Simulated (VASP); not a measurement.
# Si (I4_1/amd) in VASP: single point with PBE

Aim: the single point of Si with PBE.

All numbers are computed with VASP 6.6.1; they aren't measurements. Logs are shortened: lines on timing, memory, paths and dates and some standing lists are left out, and cuts for length are marked.

## Step 1: The cell of the first run

Symmetry: I4_1/amd, No. 141, tetragonal system. Conventional cell: a = 4.818 Å, b = 4.818 Å, c = 2.647 Å, α = 90.00°, β = 90.00°, γ = 90.00°. Within 3.3 Å of Si (site symmetry -4m2) lie 10 Si at 2.50 to 3.12 Å.

## Step 2: Single point, PBE

POSCAR reads:

```
Si
1.0
   -2.4088618547      2.4088618547      1.3233104158
    2.4088618547     -2.4088618547      1.3233104158
    2.4088618547      2.4088618547     -1.3233104158
Si
2
Direct
   -0.3750000000     -0.1250000000     -0.2500000000
    0.3750000000      0.1250000000      0.2500000000
```

INCAR.step1 reads:

```
ALGO = Normal
EDIFF = 1E-6
ENCUT = 520
GGA = PE
ISIF = 2
ISMEAR = -1
LASPH = T
LCHARG = T
LREAL = F
LWAVE = F
NBANDS = 11
NELM = 80
PREC = Accurate
SIGMA = 0.1
```

KPOINTS.step1 reads:

```
k-points
0
Gamma
  18 18 18
```

INCAR.step2 reads:

```
ALGO = Normal
EDIFF = 1E-6
ENCUT = 520
GGA = PE
ICHARG = 11
ISIF = 2
ISMEAR = -5
LASPH = T
LCHARG = F
LORBIT = 11
LREAL = F
LWAVE = F
NBANDS = 11
NEDOS = 1001
NELM = 80
PREC = Accurate
SIGMA = 0.1
```

KPOINTS.step2 reads:

```
k-points
0
Gamma
  27 27 27
```

Potentials or basis: VASP PAW PBE potentials, release 64 (Si).

Launch:

```
> cat potpaw_PBE.64/Si/POTCAR > POTCAR
> cp INCAR.step1 INCAR
> cp KPOINTS.step1 KPOINTS
> mpirun -np 1 vasp_std > vasp.out
> cp INCAR.step2 INCAR
> cp KPOINTS.step2 KPOINTS
> mpirun -np 1 vasp_std > vasp.out
```

OUTCAR:

```text
EDIFF = 1E-6
   ENCUT = 520
   GGA = PE
   ICHARG = 11
   ISIF = 2
   ISMEAR = -5
   LASPH = T
   LORBIT = 11
   LREAL = F
   NELM = 80
   PREC = Accurate

 ion  position               nearest neighbor table
   1  0.625  0.875  0.750-   2 2.50   2 2.50   2 2.50   2 2.50   2 3.12   2 3.12   2 3.12   2 3.12

   2  0.375  0.125  0.250-   1 2.50   1 2.50   1 2.50   1 2.50   1 3.12   1 3.12   1 3.12   1 3.12

  LATTYP: Found a body centered tetragonal cell.
 ALAT       =     4.8177237094
 C/A-ratio  =     0.5493508950

  Lattice vectors:

 A1 = (  -2.4088618547,   2.4088618547,   1.3233104158)
 A2 = (   2.4088618547,  -2.4088618547,   1.3233104158)
 A3 = (   2.4088618547,   2.4088618547,  -1.3233104158)

Analysis of symmetry for initial positions (statically):
=====================================================================
 Subroutine PRICEL returns:
 Original cell was already a primitive cell.

 Routine SETGRP: Setting up the symmetry group for a
 body centered tetragonal supercell.

 Subroutine GETGRP returns: Found 16 space group operations
 (whereof  4 operations were pure point group operations)
 out of a pool of 16 trial point group operations.

The static configuration has the point symmetry C_2h.
 The point group associated with its full space group is D_4h.

Analysis of symmetry for dynamics (positions and initial velocities):
=====================================================================
 Subroutine PRICEL returns:
 Original cell was already a primitive cell.

 Routine SETGRP: Setting up the symmetry group for a
 body centered tetragonal supercell.

 Subroutine GETGRP returns: Found 16 space group operations
 (whereof  4 operations were pure point group operations)
 out of a pool of 16 trial point group operations.

The dynamic configuration has the point symmetry C_2h.
 The point group associated with its full space group is D_4h.

 Subroutine INISYM returns: Found 16 space group operations
 (whereof  4 operations are pure point group operations),
 and found     1 'primitive' translations

----------------------------------------------------------------------------------------

                                     Primitive cell

  volume of cell :      30.7146

  direct lattice vectors                    reciprocal lattice vectors
    -2.408861855  2.408861855  1.323310416     0.000000000  0.207566905  0.377840297
     2.408861855 -2.408861855  1.323310416     0.207566905  0.000000000  0.377840297
     2.408861855  2.408861855 -1.323310416     0.207566905  0.207566905  0.000000000

  length of vectors
     3.654638330  3.654638330  3.654638330     0.431100116  0.431100116  0.293543932

  position of ions in fractional coordinates (direct lattice)
     0.625000000  0.875000000  0.750000000
     0.375000000  0.125000000  0.250000000

  ion indices of the primitive-cell ions
   primitive index   ion index
                 1           1
                 2           2

----------------------------------------------------------------------------------------

 KPOINTS: k-points

Automatic generation of k-mesh.
 Grid dimensions read from file:
 generate k-points for:   27   27   27

 Generating k-lattice:

  Cartesian coordinates                     Fractional coordinates (reciprocal lattice)
     0.000000000  0.007687663  0.013994085     0.037037037  0.000000000  0.000000000
     0.007687663  0.000000000  0.013994085     0.000000000  0.037037037  0.000000000
     0.007687663  0.007687663  0.000000000     0.000000000  0.000000000  0.037037037

  Length of vectors
     0.015966671  0.015966671  0.010871997

  Shift w.r.t. Gamma in fractional coordinates (k-lattice)
     0.000000000  0.000000000  0.000000000

 TETIRR: Found  48351 inequivalent tetrahedra from   118098

 Subroutine IBZKPT returns following result:
 ===========================================

 Found   1470 irreducible k-points:

 Following reciprocal coordinates:
            Coordinates               Weight
  0.000000  0.000000  0.000000      1.000000
  0.037037  0.000000  0.000000      8.000000
  0.074074  0.000000  0.000000      8.000000
  0.111111  0.000000 -0.000000      8.000000
  0.148148  0.000000  0.000000      8.000000
  0.185185 -0.000000  0.000000      8.000000
[... 16 lines left out ...]
  0.333333  0.037037  0.000000     16.000000
  0.370370  0.037037  0.000000     16.000000
 [... further k-points ...]
   k-points           NKPTS =   1470   k-points in BZ     NKDIM =   1470   number of bands    NBANDS=     11
   number of dos      NEDOS =   1001   number of ions     NIONS =      2
   total plane-waves  NPLWV =  21952
   dimension x,y,z NGX =    28 NGY =   28 NGZ =   28
   dimension x,y,z NGXF=    56 NGYF=   56 NGZF=   56
   ions per type =               2
   NGX,Y,Z   is equivalent  to a cutoff of  12.74, 12.74, 12.74 a.u.
   NGXF,Y,Z  is equivalent  to a cutoff of  25.47, 25.47, 25.47 a.u.
 SYSTEM =  unknown system
   PREC   = accura    normal or accurate (medium, high low for compatibility)
   ISTART =      0    job   : 0-new  1-cont  2-samecut
   ICHARG =     11    charge: 1-file 2-atom 10-const
   ISPIN  =      1    spin polarized calculation?
   LNONCOLLINEAR =      F non collinear calculations
   LSORBIT =      F    spin-orbit coupling
   LASPH  =      T    aspherical Exc in radial PAW
   ENCUT  =  520.0 eV  38.22 Ry    6.18 a.u.   6.80  6.80  6.80*2*pi/ulx,y,z
   NELM   =     80;   NELMIN=  2; NELMDL=  0     # of ELM steps
   EDIFF  = 0.1E-05   stopping-criterion for ELM
   LREAL  =      F    real-space projection
   EDIFFG = 0.1E-04   stopping-criterion for IOM
   NSW    =      0    number of steps for IOM
   IBRION =     -1    ionic relax: 0-MD 1-quasi-New 2-CG
   NFREE  =      0    steps in history (QN), initial steepest desc. (CG)
   ISIF   =      2    stress and relaxation
   ISYM   =      2    0-nonsym 1-usesym 2-fastsym
   POTIM  = 0.5000    time-step for ionic-motion
   TEBEG  =    0.0;   TEEND  =   0.0 temperature during run
   PSTRESS=    0.0 pullay stress
   NELECT =       8.0000    total number of electrons
   NUPDOWN=      -1.0000    fix difference up-down
   EMIN   =  10.00;   EMAX   =-10.00  energy-range for DOS
   EFERMI =   0.00;   METHOD = LEGACY
   ISMEAR =    -5;   SIGMA  =   0.10  broadening in eV -4-tet -1-fermi 0-gaus
   EFERMI_NEDOS =   21; number of points for ismear=-14 and -15
   IALGO  =     38    algorithm
   IMIX   =      4    mixing-type and parameters
     AMIX     =   0.40;   BMIX     =  1.00
     AMIX_MAG =   1.60;   BMIX_MAG =  1.00
  volume/ion in A,a.u.               =      15.36       103.64
  Fermi-wavevector in a.u.,A,eV,Ry     =   1.045497  1.975704 14.872052  1.093065
  Thomas-Fermi vector in A             =   2.180296
   LORBIT       =     11    0 simple, 1 ext, 2 COOP (PROOUT), +10 PAW based schemes
   GGA     = PE    functional components
   LHFCALC =     F    Hartree Fock is set to
   AEXX    =    0.0000 exact exchange contribution
   IVDW    =     0    specifies the selected vdW correction
   LEPSILON=     F    determine dielectric tensor
   LRPA    =     F    only Hartree local field effects (RPA)
 non-spin polarized calculation
 Fermi weights with tetrahedron method with Bloechl corrections
  energy-cutoff  :      520.00
  volume of cell :       30.71
 maximum number of plane-waves:       845

 number of electron       7.9999999 magnetization

 Free energy of the ion-electron system (eV)
  ---------------------------------------------------
  ext. energy  EPLUGINS =         0.00000000
  ---------------------------------------------------
  free energy    TOTEN  =       -10.26717202 eV

  energy without entropy =      -10.26717202  energy(sigma->0) =      -10.26717202

 E-fermi :   9.0491     XC(G=0): -10.8760

 val. band max:        9.1296301270   @ k =   0.4074   0.3704   0.0741
 cond. band min:       8.9984017991   @ k =   0.4444   0.1481   0.0370
 fundamental gap:     -0.1312283279
 Fermi energy:         9.0490855618

 k-point     1 :       0.0000    0.0000    0.0000
  band No.  band energies     occupation
      1      -4.6169      2.00000
      2       6.5556      2.00000
      3       6.5556      2.00000
      4       6.9201      2.00000
      5      10.6540      0.00000
      6      16.6082      0.00000
      7      17.8322      0.00000
      8      17.8322      0.00000
      9      18.3534      0.00000
     10      19.1814      0.00000
     11      19.6463      0.00000

 k-point     2 :       0.0370    0.0000    0.0000
  band No.  band energies     occupation
      1      -4.5802      2.00000
      2       6.3038      2.00000
      3       6.5393      2.00000
      4       7.2353      2.00000
      5      10.7379      0.00000
      6      16.3363      0.00000
      7      17.6007      0.00000
      8      17.7993      0.00000
      9      17.8701      0.00000
     10      19.3717      0.00000
     11      19.8643      0.00000

 k-point     3 :       0.0741    0.0000    0.0000
  band No.  band energies     occupation
      1      -4.4701      2.00000
      2       5.9902      2.00000
      3       6.4970      2.00000
      4       7.7377      2.00000
      5      10.9820      0.00000
      6      15.7026      0.00000
      7      16.5240      0.00000
      8      17.6231      0.00000
      9      17.6648      0.00000
     10      18.9606      0.00000
     11      20.6527      0.00000
[... 267 lines left out ...]
 k-point    23 :       0.3333    0.0370    0.0000
  band No.  band energies     occupation
      1      -1.1422      2.00000
      2       5.5444      2.00000
      3       6.4268      2.00000
      4       7.2104      2.00000
      5       9.1465      0.62008
      6      11.4763      0.00000
      7      13.3151      0.00000
      8      14.3140      0.00000
      9      15.6541      0.00000
     10      16.8474      0.00000
     11      21.4668      0.00000

 k-point    24 :       0.3704    0.0370    0.0000
  band No.  band energies     occupation
      1      -0.4137      2.00000
      2       4.7393      2.00000
      3       6.3725      2.00000
      4       7.3211      2.00000
      5       8.5138      2.10848
      6      10.9209      0.00000
      7      13.4310      0.00000
      8      14.5645      0.00000
      9      15.8790      0.00000
     10      17.9117      0.00000
     11      21.9898      0.00000

 [... further k-points ...]

------------------------ aborting loop because EDIFF is reached ----------------------------------------

  FORCE on cell =-STRESS in cart. coord.  units (eV):
  Direction    XX          YY          ZZ          XY          YZ          ZX
  --------------------------------------------------------------------------------------
  -------------------------------------------------------------------------------------
  Total       -0.0550344     -0.0550344      0.0338186      0.0000000     -0.0000000     -0.0000000
  in kB       -2.8707759     -2.8707759      1.7640903      0.0000000     -0.0000000     -0.0000000
  external PRESSURE =      -1.3258205 kB  Pullay stress =       0.0000000 kB

 VOLUME and BASIS-vectors are now :
 -----------------------------------------------------------------------------
  energy-cutoff  :      520.00
  volume of cell :       30.71
      direct lattice vectors                 reciprocal lattice vectors
    -2.408861855  2.408861855  1.323310416     0.000000000  0.207566905  0.377840297
     2.408861855 -2.408861855  1.323310416     0.207566905  0.000000000  0.377840297
     2.408861855  2.408861855 -1.323310416     0.207566905  0.207566905  0.000000000

 POSITION                                       TOTAL-FORCE (eV/Angst)
 -----------------------------------------------------------------------------------
      2.40886      1.20443      0.99248        -0.000000     -0.000000      0.000000
     -0.00000      1.20443      0.33083         0.000000      0.000000     -0.000000
 -----------------------------------------------------------------------------------
    total drift:                               -0.000000      0.000000     -0.000000

  FREE ENERGIE OF THE ION-ELECTRON SYSTEM (eV)
  ---------------------------------------------------
  free  energy   TOTEN  =       -10.2671720226 eV

  energy  without entropy=      -10.2671720226  energy(sigma->0) =      -10.26717202

 total charge

# of ion       s       p       d       tot
------------------------------------------
    1        0.790   0.810   0.000   1.600
    2        0.790   0.810   0.000   1.600
--------------------------------------------------
tot          1.581   1.619   0.000   3.200
```

Wall time 3.6 min (1 thread of Intel Xeon 6975P-C (Granite Rapids), shared host); peak memory 0.55 GiB.

Results:

```
Valence electrons inside the program's atomic spheres : Si 1.60
```

Levels at points of the mesh, in eV from the Fermi level:
```tsv
k point	band 1	band 2	band 3	band 4	band 5	band 6	band 7	band 8	band 9
(0.00, 0.00, 0.00)	-13.67	-2.49	-2.49	-2.13	1.60	7.56	8.78	8.78	9.30
```
